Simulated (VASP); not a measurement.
# TlGaI6 (Fm-3m) in VASP: single point with r2SCAN+rVV10

Aim: the single point of TlGaI6 with r2SCAN+rVV10.

Everything below comes from runs of VASP 6.6.1. Logs are shortened: lines on timing, memory, paths and dates and some standing lists are left out, and cuts for length are marked.

## 1. The cell of the first run

It takes space group Fm-3m (No. 225, cubic). The conventional cell has a = 11.650 Å, b = 11.650 Å, c = 11.650 Å, α = 90.00°, β = 90.00°, γ = 90.00°. Within 4.0 Å of Tl (site symmetry m-3m) lie 6 I at 3.06 Å. Ga (site symmetry m-3m) has 6 I at 2.77 Å within 3.6 Å. Within 3.6 Å of I (site symmetry 4mm) lie 1 Ga at 2.77 Å and 1 Tl at 3.06 Å.

## 2. Single point, r2SCAN+rVV10

POSCAR reads:

```
TlGaI6
1.0
    0.0000000000      5.8249963429      5.8249963429
    5.8249963429      0.0000000000      5.8249963429
    5.8249963429      5.8249963429      0.0000000000
Tl Ga I
1 1 6
Direct
    0.5000000000      0.5000000000      0.5000000000
    0.0000000000      0.0000000000      0.0000000000
    0.7624142216      0.2375857784      0.2375857784
    0.2375857784      0.7624142216      0.7624142216
    0.2375857784      0.7624142216      0.2375857784
    0.7624142216      0.2375857784      0.7624142216
    0.2375857784      0.2375857784      0.7624142216
    0.7624142216      0.7624142216      0.2375857784
```

INCAR.step1 reads:

```
PREC = Accurate
ENCUT = 520
ISMEAR = -1
SIGMA = 0.03
LREAL = False
LASPH = True
NELM = 80
NBANDS = 44
GGA = PE
ALGO = Normal
EDIFF = 1E-4
LWAVE = True
LCHARG = False
```

INCAR.step2 reads:

```
PREC = Accurate
ENCUT = 520
EDIFF = 1E-6
ISMEAR = -1
SIGMA = 0.03
LREAL = False
LASPH = True
NELM = 80
ALGO = Normal
ISIF = 2
LWAVE = False
LCHARG = True
METAGGA = R2SCAN
LMIXTAU = True
LUSE_VDW = True
IVDW_NL = 2
BPARAM = 11.95
CPARAM = 0.0093
LELF = True
LVHAR = True
NBANDS = 44
ISTART = 1
```

KPOINTS reads:

```
Automatic mesh
0
Gamma
  4 4 4
```

Potentials or basis: VASP PAW PBE potentials, release 64 (Tl_d, Ga_d, I).

Launch:

```
$ cat potpaw_PBE.64/Tl_d/POTCAR potpaw_PBE.64/Ga_d/POTCAR potpaw_PBE.64/I/POTCAR > POTCAR
$ cp INCAR.step1 INCAR
$ mpirun -np 1 vasp_std > vasp.out
$ cp INCAR.step2 INCAR
$ mpirun -np 1 vasp_std > vasp.out
```

OUTCAR:

```text
PREC = Accurate
   ENCUT = 520
   EDIFF = 1E-6
   ISMEAR = -1
   LREAL = False
   LASPH = True
   NELM = 80
   ISIF = 2
   METAGGA = R2SCAN
   IVDW_NL = 2
   BPARAM = 11.95
   ISTART = 1

 ion  position               nearest neighbor table
   1  0.500  0.500  0.500-   3 3.06   4 3.06   5 3.06   6 3.06   7 3.06   8 3.06
   2  0.000  0.000  0.000-   3 2.77   4 2.77   5 2.77   6 2.77   7 2.77   8 2.77
   3  0.762  0.238  0.238-   2 2.77   1 3.06
   4  0.238  0.762  0.762-   2 2.77   1 3.06
   5  0.238  0.762  0.238-   2 2.77   1 3.06
   6  0.762  0.238  0.762-   2 2.77   1 3.06
   7  0.238  0.238  0.762-   2 2.77   1 3.06
   8  0.762  0.762  0.238-   2 2.77   1 3.06

  LATTYP: Found a face centered cubic cell.
 ALAT       =    11.6499926858

  Lattice vectors:

 A1 = (   0.0000000000,   5.8249963429,   5.8249963429)
 A2 = (   5.8249963429,   0.0000000000,   5.8249963429)
 A3 = (   5.8249963429,   5.8249963429,   0.0000000000)

Analysis of symmetry for initial positions (statically):
=====================================================================
 Subroutine PRICEL returns:
 Original cell was already a primitive cell.

 Routine SETGRP: Setting up the symmetry group for a
 face centered cubic supercell.

 Subroutine GETGRP returns: Found 48 space group operations
 (whereof 48 operations were pure point group operations)
 out of a pool of 48 trial point group operations.

The static configuration has the point symmetry O_h .

Analysis of symmetry for dynamics (positions and initial velocities):
=====================================================================
 Subroutine PRICEL returns:
 Original cell was already a primitive cell.

 Routine SETGRP: Setting up the symmetry group for a
 face centered cubic supercell.

 Subroutine GETGRP returns: Found 48 space group operations
 (whereof 48 operations were pure point group operations)
 out of a pool of 48 trial point group operations.

The dynamic configuration has the point symmetry O_h .

 Subroutine INISYM returns: Found 48 space group operations
 (whereof 48 operations are pure point group operations),
 and found     1 'primitive' translations

----------------------------------------------------------------------------------------

                                     Primitive cell

  volume of cell :     395.2910

  direct lattice vectors                    reciprocal lattice vectors
     0.000000000  5.824996343  5.824996343    -0.085836964  0.085836964  0.085836964
     5.824996343  0.000000000  5.824996343     0.085836964 -0.085836964  0.085836964
     5.824996343  5.824996343  0.000000000     0.085836964  0.085836964 -0.085836964

  length of vectors
     8.237788829  8.237788829  8.237788829     0.148673982  0.148673982  0.148673982

  position of ions in fractional coordinates (direct lattice)
     0.500000000  0.500000000  0.500000000
     0.000000000  0.000000000  0.000000000
     0.762414222  0.237585778  0.237585778
     0.237585778  0.762414222  0.762414222
     0.237585778  0.762414222  0.237585778
     0.762414222  0.237585778  0.762414222
     0.237585778  0.237585778  0.762414222
     0.762414222  0.762414222  0.237585778

  ion indices of the primitive-cell ions
   primitive index   ion index
                 1           1
                 2           2
                 3           3
                 4           4
                 5           5
                 6           6
                 7           7
                 8           8

----------------------------------------------------------------------------------------

 KPOINTS: Automatic mesh

Automatic generation of k-mesh.
 Grid dimensions read from file:
 generate k-points for:    4    4    4

 Generating k-lattice:

  Cartesian coordinates                     Fractional coordinates (reciprocal lattice)
    -0.021459241  0.021459241  0.021459241     0.250000000  0.000000000  0.000000000
     0.021459241 -0.021459241  0.021459241     0.000000000  0.250000000  0.000000000
     0.021459241  0.021459241 -0.021459241     0.000000000  0.000000000  0.250000000

  Length of vectors
     0.037168496  0.037168496  0.037168496

  Shift w.r.t. Gamma in fractional coordinates (k-lattice)
     0.000000000  0.000000000  0.000000000

 Subroutine IBZKPT returns following result:
 ===========================================

 Found      8 irreducible k-points:

 Following reciprocal coordinates:
            Coordinates               Weight
  0.000000  0.000000  0.000000      1.000000
  0.250000  0.000000  0.000000      8.000000
  0.500000  0.000000  0.000000      4.000000
  0.250000  0.250000  0.000000      6.000000
  0.500000  0.250000  0.000000     24.000000
 -0.250000  0.250000  0.000000     12.000000
  0.500000  0.500000  0.000000      3.000000
 -0.250000  0.500000  0.250000      6.000000
   k-points           NKPTS =      8   k-points in BZ     NKDIM =      8   number of bands    NBANDS=     44
   number of dos      NEDOS =    301   number of ions     NIONS =      8
   total plane-waves  NPLWV = 262144
   dimension x,y,z NGX =    64 NGY =   64 NGZ =   64
   dimension x,y,z NGXF=   128 NGYF=  128 NGZF=  128
   ions per type =               1   1   6
   NGX,Y,Z   is equivalent  to a cutoff of  12.92, 12.92, 12.92 a.u.
   NGXF,Y,Z  is equivalent  to a cutoff of  25.83, 25.83, 25.83 a.u.
 SYSTEM =  unknown system
   PREC   = accura    normal or accurate (medium, high low for compatibility)
   ISTART =      1    job   : 0-new  1-cont  2-samecut
   ICHARG =      0    charge: 1-file 2-atom 10-const
   ISPIN  =      1    spin polarized calculation?
   LNONCOLLINEAR =      F non collinear calculations
   LSORBIT =      F    spin-orbit coupling
   LASPH  =      T    aspherical Exc in radial PAW
   ENCUT  =  520.0 eV  38.22 Ry    6.18 a.u.  15.32 15.32 15.32*2*pi/ulx,y,z
   NELM   =     80;   NELMIN=  2; NELMDL=  0     # of ELM steps
   EDIFF  = 0.1E-05   stopping-criterion for ELM
   LREAL  =      F    real-space projection
   EDIFFG = 0.1E-04   stopping-criterion for IOM
   NSW    =      0    number of steps for IOM
   IBRION =     -1    ionic relax: 0-MD 1-quasi-New 2-CG
   NFREE  =      0    steps in history (QN), initial steepest desc. (CG)
   ISIF   =      2    stress and relaxation
   ISYM   =      2    0-nonsym 1-usesym 2-fastsym
   POTIM  = 0.5000    time-step for ionic-motion
   TEBEG  =    0.0;   TEEND  =   0.0 temperature during run
   PSTRESS=    0.0 pullay stress
   NELECT =      68.0000    total number of electrons
   NUPDOWN=      -1.0000    fix difference up-down
   EMIN   =  10.00;   EMAX   =-10.00  energy-range for DOS
   EFERMI =   0.00;   METHOD = LEGACY
   ISMEAR =    -1;   SIGMA  =   0.03  broadening in eV -4-tet -1-fermi 0-gaus
   EFERMI_NEDOS =   21; number of points for ismear=-14 and -15
   IALGO  =     38    algorithm
   IMIX   =      4    mixing-type and parameters
     AMIX     =   0.40;   BMIX     =  1.00
     AMIX_MAG =   1.60;   BMIX_MAG =  1.00
  volume/ion in A,a.u.               =      49.41       333.44
  Fermi-wavevector in a.u.,A,eV,Ry     =   0.910484  1.720565 11.278964  0.828980
  Thomas-Fermi vector in A             =   2.034651
   LORBIT       =      0    0 simple, 1 ext, 2 COOP (PROOUT), +10 PAW based schemes
   METAGGA = R2SCAN    functional components
   LHFCALC =     F    Hartree Fock is set to
   AEXX    =    0.0000 exact exchange contribution
   IVDW_NL    =     2    kernel type
   BPARAM     =11.9500
   IVDW    =     0    specifies the selected vdW correction
   LEPSILON=     F    determine dielectric tensor
   LRPA    =     F    only Hartree local field effects (RPA)
 non-spin polarized calculation
  energy-cutoff  :      520.00
  volume of cell :      395.29
 maximum number of plane-waves:     10777
 NGX is ok and might be reduce to    64

 number of electron      67.9999985 magnetization

 Free energy of the ion-electron system (eV)
  ---------------------------------------------------
  ext. energy  EPLUGINS =         0.00000000
  ---------------------------------------------------
  free energy    TOTEN  =      -210.73699130 eV

  energy without entropy =     -210.70412736  energy(sigma->0) =     -210.72055933

 E-fermi :   0.2017     XC(G=0):  -7.4371

 val. band max:        0.1856702633   @ k =   0.5000   0.2500   0.0000
 cond. band min:       0.2180798374   @ k =   0.2500   0.0000   0.0000
 fundamental gap:      0.0324095741
 Fermi energy:         0.2016679385

 k-point     1 :       0.0000    0.0000    0.0000
  band No.  band energies     occupation
      1     -15.1367      2.00000
      2     -15.1367      2.00000
      3     -15.0261      2.00000
      4     -15.0261      2.00000
      5     -15.0261      2.00000
      6     -12.5566      2.00000
[... 36 lines left out ...]
     43       6.9314      0.00000
     44       6.9314      0.00000

 k-point     2 :       0.2500    0.0000    0.0000
  band No.  band energies     occupation
      1     -15.1367      2.00000
      2     -15.1367      2.00000
      3     -15.0261      2.00000
      4     -15.0261      2.00000
      5     -15.0261      2.00000
      6     -12.4784      2.00000
[... 36 lines left out ...]
     43       7.2094      0.00000
     44       7.2094      0.00000

 k-point     3 :       0.5000    0.0000    0.0000
  band No.  band energies     occupation
      1     -15.1367      2.00000
      2     -15.1367      2.00000
      3     -15.0261      2.00000
      4     -15.0261      2.00000
      5     -15.0261      2.00000
      6     -12.3554      2.00000
[... 224 lines left out ...]
     43       7.4635      0.00000
     44       7.7616      0.00000

 k-point     8 :      -0.2500    0.5000    0.2500
  band No.  band energies     occupation
      1     -15.1373      2.00000
      2     -15.1367      2.00000
      3     -15.0261      2.00000
      4     -15.0261      2.00000
      5     -15.0261      2.00000
      6     -12.4239      2.00000
[... 36 lines left out ...]
     43       7.5492      0.00000
     44       7.5527      0.00000

------------------------ aborting loop because EDIFF is reached ----------------------------------------

  FORCE on cell =-STRESS in cart. coord.  units (eV):
  Direction    XX          YY          ZZ          XY          YZ          ZX
  --------------------------------------------------------------------------------------
  -------------------------------------------------------------------------------------
  Total        0.2085001      0.2085001      0.2085001      0.0000000      0.0000000      0.0000000
  in kB        0.8450840      0.8450840      0.8450840      0.0000000      0.0000000      0.0000000
  external PRESSURE =       0.8450840 kB  Pullay stress =       0.0000000 kB

 VOLUME and BASIS-vectors are now :
 -----------------------------------------------------------------------------
  energy-cutoff  :      520.00
  volume of cell :      395.29
      direct lattice vectors                 reciprocal lattice vectors
     0.000000000  5.824996343  5.824996343    -0.085836964  0.085836964  0.085836964
     5.824996343  0.000000000  5.824996343     0.085836964 -0.085836964  0.085836964
     5.824996343  5.824996343  0.000000000     0.085836964  0.085836964 -0.085836964

 POSITION                                       TOTAL-FORCE (eV/Angst)
 -----------------------------------------------------------------------------------
      5.82500      5.82500      5.82500        -0.000000      0.000000     -0.000000
      0.00000      0.00000      0.00000        -0.000000      0.000000     -0.000000
      2.76787      5.82500      5.82500        -0.014861      0.000000     -0.000000
      8.88212      5.82500      5.82500         0.014861      0.000000     -0.000000
      5.82500      2.76787      5.82500        -0.000000     -0.014861     -0.000000
      5.82500      8.88212      5.82500        -0.000000      0.014861     -0.000000
      5.82500      5.82500      2.76787        -0.000000      0.000000     -0.014861
      5.82500      5.82500      8.88212        -0.000000      0.000000      0.014861
 -----------------------------------------------------------------------------------
    total drift:                               -0.000000     -0.000000     -0.000000

  FREE ENERGIE OF THE ION-ELECTRON SYSTEM (eV)
  ---------------------------------------------------
  free  energy   TOTEN  =      -210.7369912959 eV

  energy  without entropy=     -210.7041273583  energy(sigma->0) =     -210.72055933
```

Run time: 24 min. Hardware: 1 thread of Intel Xeon Platinum 8375C at 2.90GHz (Ice Lake), shared host; peak memory 1.6 GiB.

Results:

```yaml
Free_energy: -210.7370 eV
Pressure: 0.1 GPa
Largest_force: 0.015 eV/Å
Band_gap_on_the_k_mesh: zero (bands 34 and 35 overlap by 0.34 eV)
```

Forces on the atoms (eV/Å):
```
Tl   0.000  0.000  0.000
Ga   0.000  0.000  0.000
I   -0.015  0.000  0.000
I    0.015  0.000  0.000
I    0.000 -0.015  0.000
I    0.000  0.015  0.000
I    0.000  0.000 -0.015
I    0.000  0.000  0.015
```

Caveat: the PAW data sets were made with another functional, which shifts forces and pressure a little; spin-orbit coupling is left out, which moves the levels of the heavy elements.

The gap in the log of VASP goes by the Fermi energy; the results here count the filled bands.